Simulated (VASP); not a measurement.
# H2Os (P4/mmm) in VASP: notebook

Runs on H2Os. Level: PBE. Tasks: single point, relaxation of cell and atoms.

Program: VASP 6.6.1. These are calculated values, not measurements. Logs are shortened: lines on timing, memory, paths and dates and some standing lists are left out, and cuts for length are marked.

### Step 1. The cell of the first run

Symmetry: P4/mmm, No. 123, tetragonal system. Conventional cell: a = 2.739 Å, b = 2.739 Å, c = 3.985 Å, α = 90.00°, β = 90.00°, γ = 90.00°. H (site symmetry 4mm) has 1 Os at 1.18 Å and 1 H at 1.63 Å within 1.7 Å. Os (site symmetry 4/mmm) has 2 H at 1.18 Å within 1.6 Å.

The cell was generated, and may not be a known phase.

### Step 2. Single point, PBE

INCAR reads:

```
SYSTEM = H2Os
ALGO = Normal
EDIFF = 1E-7
ENCUT = 520
GGA = PE
ISIF = 2
ISMEAR = 0
LASPH = .TRUE.
LCHARG = .FALSE.
LREAL = .FALSE.
LWAVE = .FALSE.
NBANDS = 12
NELM = 100
PREC = Accurate
SIGMA = 0.1
```

KPOINTS reads:

```
k-points
0
G
  6 6 4
  0 0 0
```

POSCAR reads:

```
H2Os
1.0
    2.7394152600      0.0000000000      0.0000000000
    0.0000000000      2.7394152600      0.0000000000
    0.0000000000      0.0000000000      3.9850850900
H Os
2 1
Direct
    0.5000000000      0.5000000000      0.2957609100
    0.5000000000      0.5000000000      0.7042390900
    0.5000000000      0.5000000000      0.0000000000
```

Potentials or basis: VASP PAW PBE potentials, release 64 (H, Os).

On the command line:

```console
> cat potpaw_PBE.64/H/POTCAR potpaw_PBE.64/Os/POTCAR > POTCAR
> mpirun -np 1 vasp_std > vasp.out
```

OUTCAR:

```text
SYSTEM = H2Os
   EDIFF = 1E-7
   ENCUT = 520
   GGA = PE
   ISIF = 2
   ISMEAR = 0
   LASPH = .TRUE.
   LREAL = .FALSE.
   NELM = 100
   PREC = Accurate

 ion  position               nearest neighbor table
   1  0.500  0.500  0.296-   3 1.18
   2  0.500  0.500  0.704-   3 1.18
   3  0.500  0.500  0.000-   1 1.18   2 1.18

  LATTYP: Found a simple tetragonal cell.
 ALAT       =     2.7394152600
 C/A-ratio  =     1.4547210670

  Lattice vectors:

 A1 = (   2.7394152600,   0.0000000000,   0.0000000000)
 A2 = (   0.0000000000,   2.7394152600,   0.0000000000)
 A3 = (   0.0000000000,   0.0000000000,   3.9850850900)

Analysis of symmetry for initial positions (statically):
=====================================================================
 Subroutine PRICEL returns:
 Original cell was already a primitive cell.

 Routine SETGRP: Setting up the symmetry group for a
 simple tetragonal supercell.

 Subroutine GETGRP returns: Found 16 space group operations
 (whereof 16 operations were pure point group operations)
 out of a pool of 16 trial point group operations.

The static configuration has the point symmetry D_4h.

Analysis of symmetry for dynamics (positions and initial velocities):
=====================================================================
 Subroutine PRICEL returns:
 Original cell was already a primitive cell.

 Routine SETGRP: Setting up the symmetry group for a
 simple tetragonal supercell.

 Subroutine GETGRP returns: Found 16 space group operations
 (whereof 16 operations were pure point group operations)
 out of a pool of 16 trial point group operations.

The dynamic configuration has the point symmetry D_4h.

 Subroutine INISYM returns: Found 16 space group operations
 (whereof 16 operations are pure point group operations),
 and found     1 'primitive' translations

----------------------------------------------------------------------------------------

                                     Primitive cell

  volume of cell :      29.9057

  direct lattice vectors                    reciprocal lattice vectors
     2.739415260  0.000000000  0.000000000     0.365041407  0.000000000  0.000000000
     0.000000000  2.739415260  0.000000000     0.000000000  0.365041407  0.000000000
     0.000000000  0.000000000  3.985085090     0.000000000  0.000000000  0.250935671

  length of vectors
     2.739415260  2.739415260  3.985085090     0.365041407  0.365041407  0.250935671

  position of ions in fractional coordinates (direct lattice)
     0.500000000  0.500000000  0.295760910
     0.500000000  0.500000000  0.704239090
     0.500000000  0.500000000  0.000000000

  ion indices of the primitive-cell ions
   primitive index   ion index
                 1           1
                 2           2
                 3           3

----------------------------------------------------------------------------------------

 KPOINTS: k-points

Automatic generation of k-mesh.
 Grid dimensions read from file:
 generate k-points for:    6    6    4

 Generating k-lattice:

  Cartesian coordinates                     Fractional coordinates (reciprocal lattice)
     0.060840234  0.000000000  0.000000000     0.166666667  0.000000000  0.000000000
     0.000000000  0.060840234  0.000000000     0.000000000  0.166666667  0.000000000
     0.000000000  0.000000000  0.062733918     0.000000000  0.000000000  0.250000000

  Length of vectors
     0.060840234  0.060840234  0.062733918

  Shift w.r.t. Gamma in fractional coordinates (k-lattice)
     0.000000000  0.000000000  0.000000000

 Subroutine IBZKPT returns following result:
 ===========================================

 Found     30 irreducible k-points:

 Following reciprocal coordinates:
            Coordinates               Weight
  0.000000  0.000000  0.000000      1.000000
  0.166667  0.000000  0.000000      4.000000
  0.333333  0.000000  0.000000      4.000000
  0.500000  0.000000  0.000000      2.000000
  0.166667  0.166667  0.000000      4.000000
  0.333333  0.166667  0.000000      8.000000
[... 16 lines left out ...]
  0.333333  0.000000  0.500000      4.000000
  0.500000  0.000000  0.500000      2.000000
 [... further k-points ...]
   k-points           NKPTS =     30   k-points in BZ     NKDIM =     30   number of bands    NBANDS=     12
   number of dos      NEDOS =    301   number of ions     NIONS =      3
   total plane-waves  NPLWV =  12000
   dimension x,y,z NGX =    20 NGY =   20 NGZ =   30
   dimension x,y,z NGXF=    40 NGYF=   40 NGZF=   60
   ions per type =               2   1
   NGX,Y,Z   is equivalent  to a cutoff of  12.14, 12.14, 12.52 a.u.
   NGXF,Y,Z  is equivalent  to a cutoff of  24.27, 24.27, 25.03 a.u.
 SYSTEM =  H2Os
   PREC   = accura    normal or accurate (medium, high low for compatibility)
   ISTART =      0    job   : 0-new  1-cont  2-samecut
   ICHARG =      2    charge: 1-file 2-atom 10-const
   ISPIN  =      1    spin polarized calculation?
   LNONCOLLINEAR =      F non collinear calculations
   LSORBIT =      F    spin-orbit coupling
   LASPH  =      T    aspherical Exc in radial PAW
   ENCUT  =  520.0 eV  38.22 Ry    6.18 a.u.   5.09  5.09  7.41*2*pi/ulx,y,z
   NELM   =    100;   NELMIN=  2; NELMDL= -5     # of ELM steps
   EDIFF  = 0.1E-06   stopping-criterion for ELM
   LREAL  =      F    real-space projection
   EDIFFG = 0.1E-05   stopping-criterion for IOM
   NSW    =      0    number of steps for IOM
   IBRION =     -1    ionic relax: 0-MD 1-quasi-New 2-CG
   NFREE  =      0    steps in history (QN), initial steepest desc. (CG)
   ISIF   =      2    stress and relaxation
   ISYM   =      2    0-nonsym 1-usesym 2-fastsym
   POTIM  = 0.5000    time-step for ionic-motion
   TEBEG  =    0.0;   TEEND  =   0.0 temperature during run
   PSTRESS=    0.0 pullay stress
   NELECT =      10.0000    total number of electrons
   NUPDOWN=      -1.0000    fix difference up-down
   EMIN   =  10.00;   EMAX   =-10.00  energy-range for DOS
   EFERMI =   0.00;   METHOD = LEGACY
   ISMEAR =     0;   SIGMA  =   0.10  broadening in eV -4-tet -1-fermi 0-gaus
   EFERMI_NEDOS =   21; number of points for ismear=-14 and -15
   IALGO  =     38    algorithm
   IMIX   =      4    mixing-type and parameters
     AMIX     =   0.40;   BMIX     =  1.00
     AMIX_MAG =   1.60;   BMIX_MAG =  1.00
  volume/ion in A,a.u.               =       9.97        67.27
  Fermi-wavevector in a.u.,A,eV,Ry     =   1.136293  2.147283 17.567327  1.291162
  Thomas-Fermi vector in A             =   2.272998
   LORBIT       =      0    0 simple, 1 ext, 2 COOP (PROOUT), +10 PAW based schemes
   GGA     = PE    functional components
   LHFCALC =     F    Hartree Fock is set to
   AEXX    =    0.0000 exact exchange contribution
   IVDW    =     0    specifies the selected vdW correction
   LEPSILON=     F    determine dielectric tensor
   LRPA    =     F    only Hartree local field effects (RPA)
 non-spin polarized calculation
 Gauss-broadening in eV      SIGMA  =   0.10
  energy-cutoff  :      520.00
  volume of cell :       29.91
 maximum number of plane-waves:       820
   NGX = 11   NGY = 11   NGZ = 15

 number of electron      10.0000000 magnetization

 number of electron       9.9999998 magnetization

 Free energy of the ion-electron system (eV)
  ---------------------------------------------------
  ext. energy  EPLUGINS =         0.00000000
  ---------------------------------------------------
  free energy    TOTEN  =        -5.36477966 eV

  energy without entropy =       -5.34908451  energy(sigma->0) =       -5.35693208

 E-fermi :   2.4888     XC(G=0): -10.3411

 val. band max:        2.4486441010   @ k =   0.0000   0.0000   0.0000
 cond. band min:       2.5245794579   @ k =   0.3333   0.1667   0.2500
 fundamental gap:      0.0759353569
 Fermi energy:         2.4887780071

 k-point     1 :       0.0000    0.0000    0.0000
  band No.  band energies     occupation
      1      -8.4163      2.00000
      2      -3.8757      2.00000
      3      -1.5664      2.00000
      4       2.4486      1.42968
      5       2.4486      1.42968
      6       3.4241      0.00000
      7       4.4334      0.00000
      8      11.0679      0.00000
      9      15.2752      0.00000
     10      16.9465      0.00000
     11      16.9465      0.00000
     12      18.8701      0.00000

 k-point     2 :       0.1667    0.0000    0.0000
  band No.  band energies     occupation
      1      -8.2418      2.00000
      2      -3.1853      2.00000
      3      -0.9553      2.00000
      4       1.1958      2.00000
      5       2.5260      0.59904
      6       3.7730      0.00000
      7       4.3148      0.00000
      8      11.1446      0.00000
      9      13.1929      0.00000
     10      15.9253      0.00000
     11      17.9642      0.00000
     12      20.5759      0.00000

 k-point     3 :       0.3333    0.0000    0.0000
  band No.  band energies     occupation
      1      -7.8819      2.00000
      2      -2.0808      2.00000
      3      -0.1722      2.00000
      4       1.1361      2.00000
      5       2.6719      0.00960
      6       2.6845      0.00565
      7       5.0781      0.00000
      8       9.0900      0.00000
      9      12.0626      0.00000
     10      17.3998      0.00000
     11      17.6131      0.00000
     12      20.0150      0.00000

 k-point     4 :       0.5000    0.0000    0.0000
  band No.  band energies     occupation
      1      -7.6936      2.00000
      2      -1.6137      2.00000
      3      -0.7027      2.00000
      4       2.1966      1.99996
      5       2.7659      0.00009
      6       2.8916      0.00000
      7       5.3559      0.00000
      8       7.4029      0.00000
      9      12.5861      0.00000
     10      16.0224      0.00000
     11      18.9336      0.00000
     12      19.7347      0.00000

 k-point     5 :       0.1667    0.1667    0.0000
  band No.  band energies     occupation
      1      -8.0800      2.00000
      2      -2.3618      2.00000
      3      -0.4708      2.00000
      4       1.0483      2.00000
      5       1.7461      2.00000
      6       3.0290      0.00000
      7       4.9647      0.00000
      8      11.3355      0.00000
      9      13.8267      0.00000
     10      14.2513      0.00000
     11      16.5134      0.00000
     12      21.6234      0.00000
[... 228 lines left out ...]
      1      -6.3027      2.00000
      2      -3.5917      2.00000
      3      -2.3439      2.00000
      4      -1.5361      2.00000
      5       2.2725      1.99778
      6       2.2725      1.99778
      7       4.4388      0.00000
      8      12.3821      0.00000
      9      18.9504      0.00000
     10      19.0802      0.00000
     11      19.0802      0.00000
     12      20.0663      0.00000

 k-point    22 :       0.1667    0.0000    0.5000
  band No.  band energies     occupation
      1      -6.2137      2.00000
      2      -2.8538      2.00000
      3      -2.1370      2.00000
      4      -0.8832      2.00000
      5       1.5234      2.00000
      6       2.3587      1.93411
      7       3.7849      0.00000
      8      12.6185      0.00000
      9      15.5277      0.00000
     10      17.6749      0.00000
     11      20.5156      0.00000
     12      20.8786      0.00000

 k-point    23 :       0.3333    0.0000    0.5000
  band No.  band energies     occupation
      1      -6.0312      2.00000
      2      -1.8197      2.00000
      3      -1.6705      2.00000
      4       0.2836      2.00000
      5       1.6501      2.00000
      6       2.5364      0.50031
      7       2.6893      0.00456
      8      11.1690      0.00000
      9      12.0891      0.00000
     10      16.9734      0.00000
     11      20.9200      0.00000
     12      23.3948      0.00000

 k-point    24 :       0.5000    0.0000    0.5000
  band No.  band energies     occupation
      1      -5.9376      2.00000
      2      -1.4254      2.00000
      3      -1.3883      2.00000
      4      -0.2711      2.00000
      5       2.2152      1.99989
      6       2.6280      0.04897
      7       4.2595      0.00000
      8       8.3749      0.00000
      9      11.4743      0.00000
     10      17.2965      0.00000
     11      19.8879      0.00000
     12      22.5764      0.00000

 [... further k-points ...]
[... 5 lines left out ...]
  --------------------------------------------------------------------------------------
  -------------------------------------------------------------------------------------
  Total       -4.7064163     -4.7064163     56.5882319      0.0000000      0.0000000      0.0000000
  in kB     -252.1433879   -252.1433879   3031.6800547      0.0000000      0.0000000      0.0000000
  external PRESSURE =     842.4644263 kB  Pullay stress =       0.0000000 kB

 VOLUME and BASIS-vectors are now :
 -----------------------------------------------------------------------------
  energy-cutoff  :      520.00
  volume of cell :       29.91
      direct lattice vectors                 reciprocal lattice vectors
     2.739415260  0.000000000  0.000000000     0.365041407  0.000000000  0.000000000
     0.000000000  2.739415260  0.000000000     0.000000000  0.365041407  0.000000000
     0.000000000  0.000000000  3.985085090     0.000000000  0.000000000  0.250935671

 POSITION                                       TOTAL-FORCE (eV/Angst)
 -----------------------------------------------------------------------------------
      1.36971      1.36971      1.17863         0.000000     -0.000000     24.906402
      1.36971      1.36971      2.80645        -0.000000      0.000000    -24.906402
      1.36971      1.36971      0.00000        -0.000000      0.000000      0.000000
 -----------------------------------------------------------------------------------
    total drift:                                0.000000      0.000000     -0.000000

  FREE ENERGIE OF THE ION-ELECTRON SYSTEM (eV)
  ---------------------------------------------------
  free  energy   TOTEN  =        -5.3647796623 eV

  energy  without entropy=       -5.3490845065  energy(sigma->0) =       -5.35693208
```

Wall time 8.6 s (1 thread of Intel Xeon 8481C, shared host); peak memory 0.14 GiB.

Results:

```
Free energy            : -5.3648 eV
Pressure               : 84.2 GPa
Largest force          : 24.906 eV/Å
Band gap on the k mesh : zero (bands 5 and 6 overlap by 4.38 eV)
```

Forces on the atoms (eV/Å):
```
H     0.000   0.000  24.906
H     0.000   0.000 -24.906
Os    0.000   0.000   0.000
```

Stress tensor (GPa, compression positive):
```
-25.21   0.00   0.00
  0.00 -25.21   0.00
  0.00   0.00 303.17
```

Caveat: the k points lie up to 0.39 Å⁻¹ apart, too coarse for converged energies and pressures of a metal; atoms lie so close that the PAW spheres overlap strongly, which falsifies energies and pressures; spin-orbit coupling is left out, which moves the levels of the heavy elements; forces of over 1 eV/Å act on the atoms, so gaps and moduli don't describe the material at rest.

### Step 3. Single point, PBE

This run uses another cell than the first one, of 9.53 Å³/atom.

INCAR reads:

```
PREC = Accurate
ENCUT = 520
EDIFF = 1E-6
ISMEAR = 0
SIGMA = 0.1
LREAL = False
LASPH = True
NELM = 100
ALGO = Normal
ISIF = 2
LWAVE = False
LCHARG = False
GGA = PE
NBANDS = 12
```

KPOINTS reads:

```
Automatic mesh
0
Gamma
  18 18 10
```

POSCAR reads:

```
H2Os
1.0
    2.4917673626      0.0000000000      0.0000000000
    0.0000000000      2.4917673626      0.0000000000
    0.0000000000      0.0000000000      4.6022631554
H Os
2 1
Direct
    0.5000000000      0.5000000000      0.3950347453
    0.5000000000      0.5000000000      0.6049652547
    0.5000000000      0.5000000000      0.0000000000
```

Potentials or basis: VASP PAW PBE potentials, release 64 (H, Os).

On the command line:

```console
> cat potpaw_PBE.64/H/POTCAR potpaw_PBE.64/Os/POTCAR > POTCAR
> mpirun -np 1 vasp_std > vasp.out
```

It took 35 s on 1 thread of Intel Xeon 8481C, shared host; peak memory 0.24 GiB.

Results (log left out):

| Property | Result |
| --- | --- |
| Free energy | -15.7669 eV |
| Pressure | -0.3 GPa |
| Largest force | 0.036 eV/Å |
| Band gap on the k mesh | zero (bands 5 and 6 overlap by 5.13 eV) |

Forces in eV/Å, atoms in the order of the input:
```
H    0.000  0.000  0.036
H    0.000  0.000 -0.036
Os   0.000  0.000  0.000
```

Stress tensor (GPa, compression positive):
```
-0.46  0.00  0.00
 0.00 -0.46  0.00
 0.00  0.00  0.13
```

Levels at points of the mesh, in eV from the Fermi level:
```
           k point  band 3  band 4  band 5  band 6  band 7  band 8
(0.00, 0.00, 0.00)   -5.96   -0.75    0.92    0.92    2.65    2.82
(0.50, 0.00, 0.00)   -4.41   -0.64    0.43    1.49    3.03    3.14
(0.50, 0.50, 0.00)   -3.09   -3.09    3.64    5.46    5.94    6.17
(0.00, 0.00, 0.50)   -5.95   -4.66    0.88    0.88    2.82    6.72
(0.50, 0.00, 0.50)   -4.70   -3.24   -0.64    1.38    1.46    6.95
(0.50, 0.50, 0.50)   -3.24   -3.24   -2.02    5.46    7.76    7.76
```

Caveat: spin-orbit coupling is left out, which moves the levels of the heavy elements.

(Continued in part 2 of 2.)

The gap in the log of VASP goes by the Fermi energy; the results here count the filled bands.